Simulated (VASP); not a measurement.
# Sb (Im-3m) in VASP: a series of runs

Sb is run at these levels: PBE; tasks: single point, relaxation of cell and atoms.

Program: VASP 6.6.1. These are calculated values, not measurements. Logs are shortened: lines on timing, memory, paths and dates and some standing lists are left out, and cuts for length are marked.

## Step 1: The cell of the first run

The structure is cubic, space group Im-3m (No. 229). Conventional cell: a = 3.521 Å, b = 3.521 Å, c = 3.521 Å, α = 90.00°, β = 90.00°, γ = 90.00°. Sb (site symmetry m-3m) has 14 Sb at 3.05 to 3.52 Å within 4.0 Å.

This isn't the form of Sb at room conditions, which is rhombohedral.

## Step 2: Single point, PBE

File INCAR:

```
PREC = Accurate
ENCUT = 500
EDIFF = 1E-6
ISMEAR = -1
SIGMA = 0.08
LREAL = F
LASPH = T
NELM = 120
ALGO = Normal
ISIF = 2
LWAVE = F
LCHARG = F
GGA = PE
NBANDS = 8
GGA_COMPAT = F
```

File KPOINTS:

```
Automatic mesh
0
Gamma
  15 15 15
```

File POSCAR:

```
Sb
1.0
   -1.7603848458      1.7603848458      1.7603848458
    1.7603848458     -1.7603848458      1.7603848458
    1.7603848458      1.7603848458     -1.7603848458
Sb
1
Direct
    0.0000000000      0.0000000000      0.0000000000
```

Potentials or basis: VASP PAW PBE potentials, release 64 (Sb).

Launch:

```console
$ cat potpaw_PBE.64/Sb/POTCAR > POTCAR
$ mpirun -np 1 vasp_std > vasp.out
```

OUTCAR:

```text
PREC = Accurate
   ENCUT = 500
   EDIFF = 1E-6
   ISMEAR = -1
   LREAL = F
   LASPH = T
   NELM = 120
   ISIF = 2
   GGA = PE

 ion  position               nearest neighbor table
   1  0.000  0.000  0.000-

  LATTYP: Found a body centered cubic cell.
 ALAT       =     3.5207696916

  Lattice vectors:

 A1 = (  -1.7603848458,   1.7603848458,   1.7603848458)
 A2 = (   1.7603848458,  -1.7603848458,   1.7603848458)
 A3 = (   1.7603848458,   1.7603848458,  -1.7603848458)

Analysis of symmetry for initial positions (statically):
=====================================================================
 Subroutine PRICEL returns:
 Original cell was already a primitive cell.

 Routine SETGRP: Setting up the symmetry group for a
 body centered cubic supercell.

 Subroutine GETGRP returns: Found 48 space group operations
 (whereof 48 operations were pure point group operations)
 out of a pool of 48 trial point group operations.

The static configuration has the point symmetry O_h .

Analysis of symmetry for dynamics (positions and initial velocities):
=====================================================================
 Subroutine PRICEL returns:
 Original cell was already a primitive cell.

 Routine SETGRP: Setting up the symmetry group for a
 body centered cubic supercell.

 Subroutine GETGRP returns: Found 48 space group operations
 (whereof 48 operations were pure point group operations)
 out of a pool of 48 trial point group operations.

The dynamic configuration has the point symmetry O_h .

 Subroutine INISYM returns: Found 48 space group operations
 (whereof 48 operations are pure point group operations),
 and found     1 'primitive' translations

----------------------------------------------------------------------------------------

                                     Primitive cell

  volume of cell :      21.8214

  direct lattice vectors                    reciprocal lattice vectors
    -1.760384846  1.760384846  1.760384846     0.000000000  0.284028803  0.284028803
     1.760384846 -1.760384846  1.760384846     0.284028803  0.000000000  0.284028803
     1.760384846  1.760384846 -1.760384846     0.284028803  0.284028803  0.000000000

  length of vectors
     3.049075994  3.049075994  3.049075994     0.401677385  0.401677385  0.401677385

  position of ions in fractional coordinates (direct lattice)
     0.000000000  0.000000000  0.000000000

  ion indices of the primitive-cell ions
[... 74 lines left out ...]
   EDIFF  = 0.1E-05   stopping-criterion for ELM
   LREAL  =      F    real-space projection
   EDIFFG = 0.1E-04   stopping-criterion for IOM
   NSW    =      0    number of steps for IOM
   IBRION =     -1    ionic relax: 0-MD 1-quasi-New 2-CG
   NFREE  =      0    steps in history (QN), initial steepest desc. (CG)
   ISIF   =      2    stress and relaxation
   ISYM   =      2    0-nonsym 1-usesym 2-fastsym
   POTIM  = 0.5000    time-step for ionic-motion
   TEBEG  =    0.0;   TEEND  =   0.0 temperature during run
   PSTRESS=    0.0 pullay stress
   NELECT =       5.0000    total number of electrons
   NUPDOWN=      -1.0000    fix difference up-down
   EMIN   =  10.00;   EMAX   =-10.00  energy-range for DOS
   EFERMI =   0.00;   METHOD = LEGACY
   ISMEAR =    -1;   SIGMA  =   0.08  broadening in eV -4-tet -1-fermi 0-gaus
   EFERMI_NEDOS =   21; number of points for ismear=-14 and -15
   IALGO  =     38    algorithm
   IMIX   =      4    mixing-type and parameters
     AMIX     =   0.40;   BMIX     =  1.00
     AMIX_MAG =   1.60;   BMIX_MAG =  1.00
  volume/ion in A,a.u.               =      21.82       147.26
  Fermi-wavevector in a.u.,A,eV,Ry     =   1.001776  1.893082 13.654192  1.003555
  Thomas-Fermi vector in A             =   2.134220
   LORBIT       =      0    0 simple, 1 ext, 2 COOP (PROOUT), +10 PAW based schemes
   GGA     = PE    functional components
   LHFCALC =     F    Hartree Fock is set to
   AEXX    =    0.0000 exact exchange contribution
   IVDW    =     0    specifies the selected vdW correction
   LEPSILON=     F    determine dielectric tensor
   LRPA    =     F    only Hartree local field effects (RPA)
 non-spin polarized calculation
  energy-cutoff  :      500.00
  volume of cell :       21.82
 maximum number of plane-waves:       570
   NGX = 11   NGY = 11   NGZ = 11

 number of electron       5.0000000 magnetization

 Free energy of the ion-electron system (eV)
  ---------------------------------------------------
  ext. energy  EPLUGINS =         0.00000000
  ---------------------------------------------------
  free energy    TOTEN  =        -3.61746721 eV

  energy without entropy =       -3.60480996  energy(sigma->0) =       -3.61113859

 E-fermi :  11.4706     XC(G=0): -11.1763

 val. band max:       11.4694628265   @ k =  -0.2667   0.2667   0.2000
 cond. band min:      11.4765917570   @ k =   0.1333   0.1333   0.0667
 fundamental gap:      0.0071289304
 Fermi energy:        11.4706258838

 k-point     1 :       0.0000    0.0000    0.0000
  band No.  band energies     occupation
      1      -3.2208      2.00000
      2      18.8261      0.00000
      3      18.8261      0.00000
      4      18.8261      0.00000
      5      22.8762      0.00000
      6      22.8762      0.00000
      7      22.8762      0.00000
      8      23.3865      0.00000
[... 243 lines left out ...]
 k-point    24 :       0.4000    0.2000    0.0000
  band No.  band energies     occupation
      1       2.8302      2.00000
      2       5.2600      2.00000
      3       9.6607      2.00000
      4      14.4650      0.00000
      5      20.3969      0.00000
      6      23.5800      0.00000
      7      24.7435      0.00000
      8      25.1015      0.00000

 [... further k-points ...]

------------------------ aborting loop because EDIFF is reached ----------------------------------------

  FORCE on cell =-STRESS in cart. coord.  units (eV):
  Direction    XX          YY          ZZ          XY          YZ          ZX
  --------------------------------------------------------------------------------------
  -------------------------------------------------------------------------------------
  Total        2.9930928      2.9930928      2.9930928      0.0000000      0.0000000     -0.0000000
  in kB      219.7596254    219.7596254    219.7596254      0.0000000      0.0000000     -0.0000000
  external PRESSURE =     219.7596254 kB  Pullay stress =       0.0000000 kB

 VOLUME and BASIS-vectors are now :
 -----------------------------------------------------------------------------
  energy-cutoff  :      500.00
  volume of cell :       21.82
      direct lattice vectors                 reciprocal lattice vectors
    -1.760384846  1.760384846  1.760384846     0.000000000  0.284028803  0.284028803
     1.760384846 -1.760384846  1.760384846     0.284028803  0.000000000  0.284028803
     1.760384846  1.760384846 -1.760384846     0.284028803  0.284028803  0.000000000

 POSITION                                       TOTAL-FORCE (eV/Angst)
 -----------------------------------------------------------------------------------
      0.00000      0.00000      0.00000        -0.000000      0.000000     -0.000000
 -----------------------------------------------------------------------------------
    total drift:                                0.000000     -0.000000      0.000000

  FREE ENERGIE OF THE ION-ELECTRON SYSTEM (eV)
  ---------------------------------------------------
  free  energy   TOTEN  =        -3.6174672118 eV

  energy  without entropy=       -3.6048099612  energy(sigma->0) =       -3.61113859
```

stdout:

```text
POSCAR found type information on POSCAR Sb
 POSCAR found :  1 types and       1 ions
 scaLAPACK will be used
 LDA part: xc-table for (Slater+PW92), standard interpolation
 POSCAR, INCAR and KPOINTS ok, starting setup
 FFT: planning ... GRIDC
 FFT: planning ... GRID_SOFT
 FFT: planning ... GRID
 WAVECAR not read
 entering main loop
```

Wall time 6.2 s (1 thread of Intel Xeon 8481C, shared host); peak memory 0.15 GiB.

Results:

| Item | Value |
| --- | --- |
| Free energy | -3.6175 eV |
| Pressure | 22.0 GPa |
| Band gap on the k mesh | zero (an odd number of electrons rules out a gap without spin polarisation) |

Caveat: the cell stands under pressure; spin-orbit coupling is left out, which moves the levels of the heavy elements; an odd number of electrons without spin polarisation forces a metal; a magnetic or distorted state may lie lower.

## Step 3: Relaxation of cell and atoms, PBE, target pressure 22 GPa, at which the enthalpy is minimised

File INCAR:

```
PREC     = Accurate       # precision mode
ENCUT    = 500            # plane-wave cutoff, eV
EDIFF    = 1E-7           # SCF threshold, eV
ISMEAR   = -1             # smearing method
SIGMA    = 0.08           # smearing width, eV
LREAL    = False          # projectors in reciprocal space
LASPH    = True           # aspherical terms in the spheres
NELM     = 120            # most SCF steps
ALGO     = Normal         # electronic algorithm
ISIF     = 3              # what is computed and relaxed
LWAVE    = False          # write WAVECAR
LCHARG   = False          # write CHGCAR
GGA      = PE             # functional
IBRION   = 2              # ionic algorithm
NSW      = 32             # ionic steps
EDIFFG   = -0.005         # ionic threshold
PSTRESS  = 220.0        
GGA_COMPAT= False        
NELMIN   = 4
```

KPOINTS is that of step 2.

POSCAR is that of step 2.

Potentials or basis: VASP PAW PBE potentials, release 64 (Sb).

Launch:

```console
$ cat potpaw_PBE.64/Sb/POTCAR > POTCAR
$ mpirun -np 1 vasp_std > vasp.out
```

Run time: 6.1 s. Hardware: 1 thread of Intel Xeon 8481C, shared host; peak memory 0.14 GiB.

Results (log left out):

```yaml
Free_energy: -3.6175 eV
Pressure_after_relaxing: 22.0 GPa
Band_gap_on_the_k_mesh: zero (an odd number of electrons rules out a gap without spin polarisation)
```

Final structure:
```yaml
crystal:
  lattice:
    - [-1.76038, 1.76038, 1.76038]
    - [1.76038, -1.76038, 1.76038]
    - [1.76038, 1.76038, -1.76038]
  atoms:
    - { symbol: Sb, position: [0.00000, 0.00000, 0.00000] }
```

Levels at points of the mesh, in eV from the Fermi level:
```
           k point  band 1  band 2  band 3  band 4  band 5  band 6
(0.00, 0.00, 0.00)  -14.69    7.36    7.36    7.36   11.41   11.41
```

Caveat: the cell is relaxed towards a set pressure, so the run minimises the enthalpy, not the energy; spin-orbit coupling is left out, which moves the levels of the heavy elements; an odd number of electrons without spin polarisation forces a metal; a magnetic or distorted state may lie lower.
